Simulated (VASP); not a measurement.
# C (Fd-3m) in VASP: a series of runs

The runs below take C through single point, with PBE.

Everything below comes from runs of VASP 6.6.1. Logs are shortened: lines on timing, memory, paths and dates and some standing lists are left out, and cuts for length are marked.

## Step 1: The cell of the first run

It takes space group Fd-3m (No. 227, cubic). The conventional cell has a = 3.499 Å, b = 3.499 Å, c = 3.499 Å, α = 90.00°, β = 90.00°, γ = 90.00°. C (site symmetry -43m) has 4 C at 1.51 Å within 2.0 Å.

## Step 2: Single point, PBE (5.35 Å³/atom)

File INCAR:

```
ALGO = Normal ; EDIFF = 1E-6
ENCUT = 600 ; GGA = PE
GGA_COMPAT = False ; ISIF = 2
ISMEAR = 0 ; LASPH = True
LCHARG = False ; LREAL = False
LWAVE = False ; NBANDS = 11
NELM = 120 ; PREC = Accurate
SIGMA = 0.02
```

File KPOINTS:

```
k-points
0
Gamma
  12 12 12
```

File POSCAR:

```
C
1.0
    0.0000000000      1.7493326039      1.7493326039
    1.7493326039      0.0000000000      1.7493326039
    1.7493326039      1.7493326039      0.0000000000
C
2
Direct
    0.0000000000      0.0000000000      0.0000000000
    0.2500000000      0.2500000000      0.2500000000
```

Potentials or basis: VASP PAW PBE potentials, release 64 (C).

Launch:

```console
> cat potpaw_PBE.64/C/POTCAR > POTCAR
> mpirun -np 1 vasp_std > vasp.out
```

OUTCAR:

```text
EDIFF = 1E-6
   ENCUT = 600
   GGA = PE
   ISIF = 2
   ISMEAR = 0
   LASPH = True
   LREAL = False
   NELM = 120
   PREC = Accurate

 ion  position               nearest neighbor table
   1  0.000  0.000  0.000-   2 1.51   2 1.51   2 1.51   2 1.51
   2  0.250  0.250  0.250-   1 1.51   1 1.51   1 1.51   1 1.51

  LATTYP: Found a face centered cubic cell.
 ALAT       =     3.4986652078

  Lattice vectors:

 A1 = (   0.0000000000,   1.7493326039,   1.7493326039)
 A2 = (   1.7493326039,   0.0000000000,   1.7493326039)
 A3 = (   1.7493326039,   1.7493326039,   0.0000000000)

Analysis of symmetry for initial positions (statically):
=====================================================================
 Subroutine PRICEL returns:
 Original cell was already a primitive cell.

 Routine SETGRP: Setting up the symmetry group for a
 face centered cubic supercell.

 Subroutine GETGRP returns: Found 48 space group operations
 (whereof 24 operations were pure point group operations)
 out of a pool of 48 trial point group operations.

The static configuration has the point symmetry T_d .
 The point group associated with its full space group is O_h .

Analysis of symmetry for dynamics (positions and initial velocities):
=====================================================================
 Subroutine PRICEL returns:
 Original cell was already a primitive cell.

 Routine SETGRP: Setting up the symmetry group for a
 face centered cubic supercell.

 Subroutine GETGRP returns: Found 48 space group operations
 (whereof 24 operations were pure point group operations)
 out of a pool of 48 trial point group operations.

The dynamic configuration has the point symmetry T_d .
 The point group associated with its full space group is O_h .

 Subroutine INISYM returns: Found 48 space group operations
 (whereof 24 operations are pure point group operations),
 and found     1 'primitive' translations

----------------------------------------------------------------------------------------

                                     Primitive cell

  volume of cell :      10.7065

  direct lattice vectors                    reciprocal lattice vectors
     0.000000000  1.749332604  1.749332604    -0.285823290  0.285823290  0.285823290
     1.749332604  0.000000000  1.749332604     0.285823290 -0.285823290  0.285823290
     1.749332604  1.749332604  0.000000000     0.285823290  0.285823290 -0.285823290

  length of vectors
     2.473929894  2.473929894  2.473929894     0.495060460  0.495060460  0.495060460

  position of ions in fractional coordinates (direct lattice)
     0.000000000  0.000000000  0.000000000
     0.250000000  0.250000000  0.250000000

  ion indices of the primitive-cell ions
   primitive index   ion index
                 1           1
                 2           2

----------------------------------------------------------------------------------------

 KPOINTS: k-points

Automatic generation of k-mesh.
 Grid dimensions read from file:
 generate k-points for:   12   12   12

 Generating k-lattice:

  Cartesian coordinates                     Fractional coordinates (reciprocal lattice)
    -0.023818607  0.023818607  0.023818607     0.083333333  0.000000000  0.000000000
     0.023818607 -0.023818607  0.023818607     0.000000000  0.083333333  0.000000000
     0.023818607  0.023818607 -0.023818607     0.000000000  0.000000000  0.083333333

  Length of vectors
     0.041255038  0.041255038  0.041255038

  Shift w.r.t. Gamma in fractional coordinates (k-lattice)
     0.000000000  0.000000000  0.000000000

 Subroutine IBZKPT returns following result:
 ===========================================

 Found     72 irreducible k-points:

 Following reciprocal coordinates:
            Coordinates               Weight
  0.000000  0.000000  0.000000      1.000000
  0.083333  0.000000  0.000000      8.000000
  0.166667  0.000000  0.000000      8.000000
  0.250000  0.000000  0.000000      8.000000
  0.333333  0.000000  0.000000      8.000000
  0.416667  0.000000  0.000000      8.000000
[... 16 lines left out ...]
  0.500000  0.166667  0.000000     24.000000
 -0.416667  0.166667  0.000000     24.000000
 [... further k-points ...]
   k-points           NKPTS =     72   k-points in BZ     NKDIM =     72   number of bands    NBANDS=     11
   number of dos      NEDOS =    301   number of ions     NIONS =      2
   total plane-waves  NPLWV =   8000
   dimension x,y,z NGX =    20 NGY =   20 NGZ =   20
   dimension x,y,z NGXF=    40 NGYF=   40 NGZF=   40
   ions per type =               2
   NGX,Y,Z   is equivalent  to a cutoff of  13.44, 13.44, 13.44 a.u.
   NGXF,Y,Z  is equivalent  to a cutoff of  26.88, 26.88, 26.88 a.u.
 SYSTEM =  unknown system
   PREC   = accura    normal or accurate (medium, high low for compatibility)
   ISTART =      0    job   : 0-new  1-cont  2-samecut
   ICHARG =      2    charge: 1-file 2-atom 10-const
   ISPIN  =      1    spin polarized calculation?
   LNONCOLLINEAR =      F non collinear calculations
   LSORBIT =      F    spin-orbit coupling
   LASPH  =      T    aspherical Exc in radial PAW
   ENCUT  =  600.0 eV  44.10 Ry    6.64 a.u.   4.94  4.94  4.94*2*pi/ulx,y,z
   NELM   =    120;   NELMIN=  2; NELMDL= -5     # of ELM steps
   EDIFF  = 0.1E-05   stopping-criterion for ELM
   LREAL  =      F    real-space projection
   EDIFFG = 0.1E-04   stopping-criterion for IOM
   NSW    =      0    number of steps for IOM
   IBRION =     -1    ionic relax: 0-MD 1-quasi-New 2-CG
   NFREE  =      0    steps in history (QN), initial steepest desc. (CG)
   ISIF   =      2    stress and relaxation
   ISYM   =      2    0-nonsym 1-usesym 2-fastsym
   POTIM  = 0.5000    time-step for ionic-motion
   TEBEG  =    0.0;   TEEND  =   0.0 temperature during run
   PSTRESS=    0.0 pullay stress
   NELECT =       8.0000    total number of electrons
   NUPDOWN=      -1.0000    fix difference up-down
   EMIN   =  10.00;   EMAX   =-10.00  energy-range for DOS
   EFERMI =   0.00;   METHOD = LEGACY
   ISMEAR =     0;   SIGMA  =   0.02  broadening in eV -4-tet -1-fermi 0-gaus
   EFERMI_NEDOS =   21; number of points for ismear=-14 and -15
   IALGO  =     38    algorithm
   IMIX   =      4    mixing-type and parameters
     AMIX     =   0.40;   BMIX     =  1.00
     AMIX_MAG =   1.60;   BMIX_MAG =  1.00
  volume/ion in A,a.u.               =       5.35        36.13
  Fermi-wavevector in a.u.,A,eV,Ry     =   1.485556  2.807294 30.026390  2.206877
  Thomas-Fermi vector in A             =   2.598953
   LORBIT       =      0    0 simple, 1 ext, 2 COOP (PROOUT), +10 PAW based schemes
   GGA     = PE    functional components
   LHFCALC =     F    Hartree Fock is set to
   AEXX    =    0.0000 exact exchange contribution
   IVDW    =     0    specifies the selected vdW correction
   LEPSILON=     F    determine dielectric tensor
   LRPA    =     F    only Hartree local field effects (RPA)
 non-spin polarized calculation
 Gauss-broadening in eV      SIGMA  =   0.02
  energy-cutoff  :      600.00
  volume of cell :       10.71
 maximum number of plane-waves:       368
   NGX =  9   NGY =  9   NGZ =  9

 number of electron       7.9999999 magnetization

 Free energy of the ion-electron system (eV)
  ---------------------------------------------------
  ext. energy  EPLUGINS =         0.00000000
  ---------------------------------------------------
  free energy    TOTEN  =       -18.12594934 eV

  energy without entropy =      -18.12594934  energy(sigma->0) =      -18.12594934

 E-fermi :  10.8137     XC(G=0): -13.5429

 val. band max:       10.5830311021   @ k =   0.0000   0.0000   0.0000
 cond. band min:      14.8701278331   @ k =   0.3333   0.3333   0.0000
 fundamental gap:      4.2870967309
 Fermi energy:        10.8137345303

 k-point     1 :       0.0000    0.0000    0.0000
  band No.  band energies     occupation
      1     -11.6865      2.00000
      2      10.5830      2.00000
      3      10.5830      2.00000
      4      10.5830      2.00000
      5      16.3328      0.00000
      6      16.3328      0.00000
      7      16.3328      0.00000
      8      25.2643      0.00000
      9      30.6360      0.00000
     10      37.7645      0.00000
     11      37.7645      0.00000

 k-point     2 :       0.0833    0.0000    0.0000
  band No.  band energies     occupation
      1     -11.4865      2.00000
      2       9.2978      2.00000
      3      10.2390      2.00000
      4      10.2390      2.00000
      5      16.7836      0.00000
      6      16.7836      0.00000
      7      17.1184      0.00000
      8      25.3832      0.00000
      9      30.9617      0.00000
     10      35.5302      0.00000
     11      35.5302      0.00000

 k-point     3 :       0.1667    0.0000    0.0000
  band No.  band energies     occupation
      1     -10.8888      2.00000
      2       6.6599      2.00000
      3       9.4965      2.00000
      4       9.4965      2.00000
      5      17.7554      0.00000
      6      17.7554      0.00000
      7      18.3539      0.00000
      8      25.7178      0.00000
      9      31.6394      0.00000
     10      33.8667      0.00000
     11      33.8667      0.00000
[... 267 lines left out ...]
 k-point    23 :       0.5000    0.1667    0.0000
  band No.  band energies     occupation
      1      -5.6516      2.00000
      2      -1.9630      2.00000
      3       5.3787      2.00000
      4       6.3894      2.00000
      5      17.8977      0.00000
      6      21.7082      0.00000
      7      22.5731      0.00000
      8      25.4563      0.00000
      9      31.4363      0.00000
     10      35.5154      0.00000
     11      37.9969      0.00000

 k-point    24 :      -0.4167    0.1667    0.0000
  band No.  band energies     occupation
      1      -5.1741      2.00000
      2      -2.5309      2.00000
      3       4.8618      2.00000
      4       6.7914      2.00000
      5      18.3572      0.00000
      6      21.1886      0.00000
      7      22.5548      0.00000
      8      26.7228      0.00000
      9      30.7096      0.00000
     10      35.4255      0.00000
     11      36.2750      0.00000

 [... further k-points ...]

------------------------ aborting loop because EDIFF is reached ----------------------------------------

  FORCE on cell =-STRESS in cart. coord.  units (eV):
  Direction    XX          YY          ZZ          XY          YZ          ZX
  --------------------------------------------------------------------------------------
  -------------------------------------------------------------------------------------
  Total        2.0166885      2.0166885      2.0166885      0.0000000     -0.0000000      0.0000000
  in kB      301.7881853    301.7881853    301.7881853      0.0000000     -0.0000000      0.0000000
  external PRESSURE =     301.7881853 kB  Pullay stress =       0.0000000 kB

 VOLUME and BASIS-vectors are now :
 -----------------------------------------------------------------------------
  energy-cutoff  :      600.00
  volume of cell :       10.71
      direct lattice vectors                 reciprocal lattice vectors
     0.000000000  1.749332604  1.749332604    -0.285823290  0.285823290  0.285823290
     1.749332604  0.000000000  1.749332604     0.285823290 -0.285823290  0.285823290
     1.749332604  1.749332604  0.000000000     0.285823290  0.285823290 -0.285823290

 POSITION                                       TOTAL-FORCE (eV/Angst)
 -----------------------------------------------------------------------------------
      0.00000      0.00000      0.00000        -0.000000     -0.000000     -0.000000
      0.87467      0.87467      0.87467         0.000000      0.000000      0.000000
 -----------------------------------------------------------------------------------
    total drift:                                0.000000      0.000000      0.000000

  FREE ENERGIE OF THE ION-ELECTRON SYSTEM (eV)
  ---------------------------------------------------
  free  energy   TOTEN  =       -18.1259493441 eV

  energy  without entropy=      -18.1259493441  energy(sigma->0) =      -18.12594934
```

Wall time 11 s (1 thread of Intel Xeon 8481C, shared host); peak memory 0.12 GiB.

What came out:

```
Free energy            : -18.1259 eV
Pressure               : 30.2 GPa
Band gap on the k mesh : 4.29 eV (least direct gap 5.75 eV)
```

Caveat: the cell stands under pressure. A k mesh can miss the band edges.

(Continued in part 2 of 2.)
